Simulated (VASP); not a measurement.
# SnTeS in VASP: single point with PBE+D3(BJ)

Aim: the single point of SnTeS with PBE+D3(BJ).

All numbers are computed with VASP 6.6.1; they aren't measurements. Logs are shortened: lines on timing, memory, paths and dates and some standing lists are left out, and cuts for length are marked.

## 1. The cell of the first run

The cell holds a slab with vacuum, 6 atoms: a = 3.590 Å, b = 3.590 Å, c = 25.592 Å, α = 90.00°, β = 90.00°, γ = 120.00°.

## 2. Single point, PBE+D3(BJ)

INCAR reads:

```
SYSTEM = SnTeS
PREC     = Accurate       ! precision mode
ENCUT    = 400            ! plane-wave cutoff, eV
EDIFF    = 1E-6           ! SCF threshold, eV
ISMEAR   = 0              ! smearing method
SIGMA    = 0.1            ! smearing width, eV
LREAL    = .FALSE.        ! projectors in reciprocal space
LASPH    = .TRUE.         ! aspherical terms in the spheres
NELM     = 120            ! most SCF steps
ALGO     = Normal         ! electronic algorithm
ISIF     = 2              ! what is computed and relaxed
LWAVE    = .FALSE.        ! write WAVECAR
LCHARG   = .TRUE.         ! write CHGCAR
LDIPOL   = .TRUE.       
IDIPOL   = 3            
DIPOL    = 0.5 0.5 0.406
GGA      = PE             ! functional
IVDW     = 12             ! dispersion correction
LELF     = .TRUE.         ! ELF
LVHAR    = .TRUE.       
LVACPOTAV= .TRUE.       
NBANDS   = 35             ! bands
GGA_COMPAT= .FALSE.      
NELMDL   = -8
```

KPOINTS reads:

```
regular mesh
0
G
  14 14 1
  0 0 0
```

POSCAR reads:

```
SnTeS
1.0
    3.5898941005      0.0000000000      0.0000000000
   -1.7949470503      3.1089394879      0.0000000000
    0.0000000000      0.0000000000     25.5916192113
Sn S Te
2 2 2
Direct
    0.0000000000      0.0000000000      0.2734163515
    0.0000000000      0.0000000000      0.5386314927
    0.3333333333      0.6666666667      0.3339300079
    0.3333333333      0.6666666667      0.4781178363
    0.3333333333      0.6666666667      0.1758388152
    0.3333333333      0.6666666667      0.6362090291
```

Potentials or basis: VASP PAW PBE potentials, release 64 (Sn_d, S, Te).

Command:

```
cat potpaw_PBE.64/Sn_d/POTCAR potpaw_PBE.64/S/POTCAR potpaw_PBE.64/Te/POTCAR > POTCAR
mpirun -np 1 vasp_std > vasp.out
```

OUTCAR:

```text
SYSTEM = SnTeS
   PREC = Accurate
   ENCUT = 400
   EDIFF = 1E-6
   ISMEAR = 0
   LREAL = .FALSE.
   LASPH = .TRUE.
   NELM = 120
   ISIF = 2
   GGA = PE
   IVDW = 12
   NELMDL = -8
 IVDW          = 12

 ion  position               nearest neighbor table
   1  0.000  0.000  0.273-   3 2.59   3 2.59   3 2.59   5 3.25   5 3.25   5 3.25
   2  0.000  0.000  0.539-   4 2.59   4 2.59   4 2.59   6 3.25   6 3.25   6 3.25
   3  0.333  0.667  0.334-   1 2.59   1 2.59   1 2.59
   4  0.333  0.667  0.478-   2 2.59   2 2.59   2 2.59
   5  0.333  0.667  0.176-   1 3.25   1 3.25   1 3.25
   6  0.333  0.667  0.636-   2 3.25   2 3.25   2 3.25

  LATTYP: Found a hexagonal cell.
 ALAT       =     3.5898941005
 C/A-ratio  =     7.1287950271

  Lattice vectors:

 A1 = (   3.5898941005,   0.0000000000,   0.0000000000)
 A2 = (  -1.7949470503,   3.1089394879,   0.0000000000)
 A3 = (   0.0000000000,   0.0000000000,  25.5916192113)

Analysis of symmetry for initial positions (statically):
=====================================================================
 Subroutine PRICEL returns:
 Original cell was already a primitive cell.

 Routine SETGRP: Setting up the symmetry group for a
 hexagonal supercell.

 Subroutine GETGRP returns: Found 12 space group operations
 (whereof  6 operations were pure point group operations)
 out of a pool of 24 trial point group operations.

The static configuration has the point symmetry C_3v.
 The point group associated with its full space group is D_3h.

Analysis of symmetry for dynamics (positions and initial velocities):
=====================================================================
 Subroutine PRICEL returns:
 Original cell was already a primitive cell.

 Routine SETGRP: Setting up the symmetry group for a
 hexagonal supercell.

 Subroutine GETGRP returns: Found 12 space group operations
 (whereof  6 operations were pure point group operations)
 out of a pool of 24 trial point group operations.

The dynamic configuration has the point symmetry C_3v.
 The point group associated with its full space group is D_3h.

 Subroutine INISYM returns: Found 12 space group operations
 (whereof  6 operations are pure point group operations),
 and found     1 'primitive' translations

----------------------------------------------------------------------------------------

                                     Primitive cell

  volume of cell :     285.6220

  direct lattice vectors                    reciprocal lattice vectors
     3.589894101  0.000000000  0.000000000     0.278559749  0.160826546  0.000000000
    -1.794947050  3.108939488  0.000000000     0.000000000  0.321653092  0.000000000
     0.000000000  0.000000000 25.591619211     0.000000000  0.000000000  0.039075292

  length of vectors
     3.589894101  3.589894100 25.591619211     0.321653092  0.321653092  0.039075292

  position of ions in fractional coordinates (direct lattice)
     0.000000000  0.000000000  0.273416352
     0.000000000  0.000000000  0.538631493
     0.333333333  0.666666667  0.333930008
     0.333333333  0.666666667  0.478117836
     0.333333333  0.666666667  0.175838815
     0.333333333  0.666666667  0.636209029

  ion indices of the primitive-cell ions
   primitive index   ion index
                 1           1
                 2           2
                 3           3
                 4           4
                 5           5
                 6           6

----------------------------------------------------------------------------------------

 KPOINTS: regular mesh

Automatic generation of k-mesh.
 Grid dimensions read from file:
 generate k-points for:   14   14    1

 Generating k-lattice:

  Cartesian coordinates                     Fractional coordinates (reciprocal lattice)
     0.019897125  0.011487610  0.000000000     0.071428571 -0.000000000  0.000000000
     0.000000000  0.022975221  0.000000000     0.000000000  0.071428571  0.000000000
     0.000000000  0.000000000  0.039075292     0.000000000  0.000000000  1.000000000

  Length of vectors
     0.022975221  0.022975221  0.039075292

  Shift w.r.t. Gamma in fractional coordinates (k-lattice)
     0.000000000  0.000000000  0.000000000

 Subroutine IBZKPT returns following result:
 ===========================================

 Found     24 irreducible k-points:

 Following reciprocal coordinates:
            Coordinates               Weight
  0.000000  0.000000  0.000000      1.000000
  0.071429  0.000000  0.000000      6.000000
  0.142857  0.000000  0.000000      6.000000
  0.214286  0.000000  0.000000      6.000000
  0.285714  0.000000  0.000000      6.000000
  0.357143 -0.000000  0.000000      6.000000
[... 16 lines left out ...]
  0.285714  0.285714  0.000000      6.000000
  0.357143  0.285714  0.000000      6.000000
   k-points           NKPTS =     24   k-points in BZ     NKDIM =     24   number of bands    NBANDS=     35
   number of dos      NEDOS =    301   number of ions     NIONS =      6
   total plane-waves  NPLWV =  96768
   dimension x,y,z NGX =    24 NGY =   24 NGZ =  168
   dimension x,y,z NGXF=    48 NGYF=   48 NGZF=  336
   ions per type =               2   2   2
   NGX,Y,Z   is equivalent  to a cutoff of  11.11, 11.11, 10.91 a.u.
   NGXF,Y,Z  is equivalent  to a cutoff of  22.23, 22.23, 21.83 a.u.
 SYSTEM =  SnTeS
   PREC   = accura    normal or accurate (medium, high low for compatibility)
   ISTART =      0    job   : 0-new  1-cont  2-samecut
   ICHARG =      2    charge: 1-file 2-atom 10-const
   ISPIN  =      1    spin polarized calculation?
   LNONCOLLINEAR =      F non collinear calculations
   LSORBIT =      F    spin-orbit coupling
   LASPH  =      T    aspherical Exc in radial PAW
   ENCUT  =  400.0 eV  29.40 Ry    5.42 a.u.   5.85  5.85 41.73*2*pi/ulx,y,z
   NELM   =    120;   NELMIN=  2; NELMDL= -8     # of ELM steps
   EDIFF  = 0.1E-05   stopping-criterion for ELM
   LREAL  =      F    real-space projection
   EDIFFG = 0.1E-04   stopping-criterion for IOM
   NSW    =      0    number of steps for IOM
   IBRION =     -1    ionic relax: 0-MD 1-quasi-New 2-CG
   NFREE  =      0    steps in history (QN), initial steepest desc. (CG)
   ISIF   =      2    stress and relaxation
   ISYM   =      2    0-nonsym 1-usesym 2-fastsym
   POTIM  = 0.5000    time-step for ionic-motion
   TEBEG  =    0.0;   TEEND  =   0.0 temperature during run
   PSTRESS=    0.0 pullay stress
   NELECT =      52.0000    total number of electrons
   NUPDOWN=      -1.0000    fix difference up-down
   EMIN   =  10.00;   EMAX   =-10.00  energy-range for DOS
   EFERMI =   0.00;   METHOD = LEGACY
   ISMEAR =     0;   SIGMA  =   0.10  broadening in eV -4-tet -1-fermi 0-gaus
   EFERMI_NEDOS =   21; number of points for ismear=-14 and -15
   IALGO  =     38    algorithm
   IMIX   =      4    mixing-type and parameters
     AMIX     =   0.40;   BMIX     =  1.00
     AMIX_MAG =   1.60;   BMIX_MAG =  1.00
  volume/ion in A,a.u.               =      47.60       321.25
  Fermi-wavevector in a.u.,A,eV,Ry     =   0.927852  1.753386 11.713383  0.860909
  Thomas-Fermi vector in A             =   2.053966
   LORBIT       =      0    0 simple, 1 ext, 2 COOP (PROOUT), +10 PAW based schemes
   GGA     = PE    functional components
   LHFCALC =     F    Hartree Fock is set to
   AEXX    =    0.0000 exact exchange contribution
   IVDW    =    12    specifies the selected vdW correction
   LEPSILON=     F    determine dielectric tensor
   LRPA    =     F    only Hartree local field effects (RPA)
 non-spin polarized calculation
 Gauss-broadening in eV      SIGMA  =   0.10
  energy-cutoff  :      400.00
  volume of cell :      285.62
 maximum number of plane-waves:      5220
 NGX is ok and might be reduce to    24
   NGX = 11   NGY = 11   NGZ = 83

 dipolmoment           0.000000      0.000000      0.000012 electrons x Angstroem

 number of electron      51.9999998 magnetization

 dipolmoment           0.000000      0.000000     -0.000076 electrons x Angstroem

 Free energy of the ion-electron system (eV)
  ---------------------------------------------------
  ext. energy  EPLUGINS =         0.00000000
  ---------------------------------------------------
  free energy    TOTEN  =       -22.11707825 eV

  energy without entropy =      -22.09852649  energy(sigma->0) =      -22.10780237

 E-fermi :   1.2935     XC(G=0):  -6.0142

 val. band max:        1.2905155908   @ k =   0.3571   0.0714   0.0000
 cond. band min:       1.3376852429   @ k =   0.2857   0.1429   0.0000
 fundamental gap:      0.0471696521
 Fermi energy:         1.2934808558

 k-point     1 :       0.0000    0.0000    0.0000
  band No.  band energies     occupation
      1     -20.2564      2.00000
      2     -20.2564      2.00000
      3     -20.2561      2.00000
      4     -20.2561      2.00000
      5     -20.1849      2.00000
      6     -20.1846      2.00000
[... 27 lines left out ...]
     34       6.1346      0.00000
     35       6.1346      0.00000

 k-point     2 :       0.0714    0.0000    0.0000
  band No.  band energies     occupation
      1     -20.2578      2.00000
      2     -20.2575      2.00000
      3     -20.2523      2.00000
      4     -20.2520      2.00000
      5     -20.1825      2.00000
      6     -20.1822      2.00000
[... 27 lines left out ...]
     34       6.1659      0.00000
     35       6.1975      0.00000

 k-point     3 :       0.1429    0.0000    0.0000
  band No.  band energies     occupation
      1     -20.2621      2.00000
      2     -20.2618      2.00000
      3     -20.2407      2.00000
      4     -20.2404      2.00000
      5     -20.1760      2.00000
      6     -20.1757      2.00000
[... 27 lines left out ...]
     34       6.2582      0.00000
     35       6.3001      0.00000
[... 723 lines left out ...]
 k-point    23 :       0.2857    0.2857    0.0000
  band No.  band energies     occupation
      1     -20.2626      2.00000
      2     -20.2623      2.00000
      3     -20.2085      2.00000
      4     -20.2082      2.00000
      5     -20.1959      2.00000
      6     -20.1956      2.00000
[... 27 lines left out ...]
     34       6.1754      0.00000
     35       7.8857      0.00000

 k-point    24 :       0.3571    0.2857    0.0000
  band No.  band energies     occupation
      1     -20.2598      2.00000
      2     -20.2595      2.00000
      3     -20.2096      2.00000
      4     -20.2093      2.00000
      5     -20.1932      2.00000
      6     -20.1929      2.00000
[... 27 lines left out ...]
     34       6.1568      0.00000
     35       7.7905      0.00000

------------------------ aborting loop because EDIFF is reached ----------------------------------------

 Edisp (eV)   -1.83073

 E8    (eV) :    -0.8226

  FORCE on cell =-STRESS in cart. coord.  units (eV):
  Direction    XX          YY          ZZ          XY          YZ          ZX
  --------------------------------------------------------------------------------------
  -------------------------------------------------------------------------------------
  Total      -0.24281    -0.24281    -0.42639     0.00000     0.00000     0.00000
  in kB      -1.36200    -1.36200    -2.39181     0.00000     0.00000     0.00000
  external pressure =       -1.71 kB  Pullay stress =        0.00 kB

 VOLUME and BASIS-vectors are now :
 -----------------------------------------------------------------------------
  energy-cutoff  :      400.00
  volume of cell :      285.62
      direct lattice vectors                 reciprocal lattice vectors
     3.589894101  0.000000000  0.000000000     0.278559749  0.160826546  0.000000000
    -1.794947050  3.108939488  0.000000000     0.000000000  0.321653092  0.000000000
     0.000000000  0.000000000 25.591619211     0.000000000  0.000000000  0.039075292

 POSITION                                       TOTAL-FORCE (eV/Angst)
 -----------------------------------------------------------------------------------
      0.00000      0.00000      6.99717         0.000000      0.000000      0.037597
      0.00000      0.00000     13.78445         0.000000      0.000000     -0.037597
     -0.00000      2.07263      8.54581        -0.000000     -0.000000      0.040287
     -0.00000      2.07263     12.23581        -0.000000      0.000000     -0.040287
     -0.00000      2.07263      4.50000         0.000000      0.000000     -0.009118
     -0.00000      2.07263     16.28162         0.000000      0.000000      0.009118
 -----------------------------------------------------------------------------------
    total drift:                                0.000000     -0.000000     -0.002544

  FREE ENERGIE OF THE ION-ELECTRON SYSTEM (eV)
  ---------------------------------------------------
  free  energy   TOTEN  =       -23.9478063003 eV

  energy  without entropy=      -23.9292545385  energy(sigma->0) =      -23.93853042

 vacuum level on the upper side and lower side of the slab         6.209         6.213
```

It took 4.2 min on 1 thread of Intel Xeon 8259CL, shared host; peak memory 0.38 GiB.

Results:

| Quantity | Value |
| --- | --- |
| Free energy | -23.9478 eV |
| Largest force | 0.040 eV/Å |
| Band gap on the k mesh | zero (bands 26 and 27 overlap by 2.48 eV) |
| Dispersion energy per atom | -0.305 eV |

Forces on the atoms (eV/Å):
```
Sn   0.000  0.000  0.038
Sn   0.000  0.000 -0.038
S    0.000  0.000  0.040
S    0.000  0.000 -0.040
Te   0.000  0.000 -0.009
Te   0.000  0.000  0.009
```

Levels at points of the mesh, in eV from the Fermi level:
```
           k point  band 24  band 25  band 26  band 27  band 28  band 29
(0.00, 0.00, 0.00)     0.52     1.79     1.79     1.79     1.79     3.32
(0.50, 0.00, 0.00)    -1.36    -0.99    -0.84     0.11     0.11     1.68
```

Caveat: spin-orbit coupling is left out, which moves the levels of the heavy elements.

The gap in the log of VASP goes by the Fermi energy; the results here count the filled bands.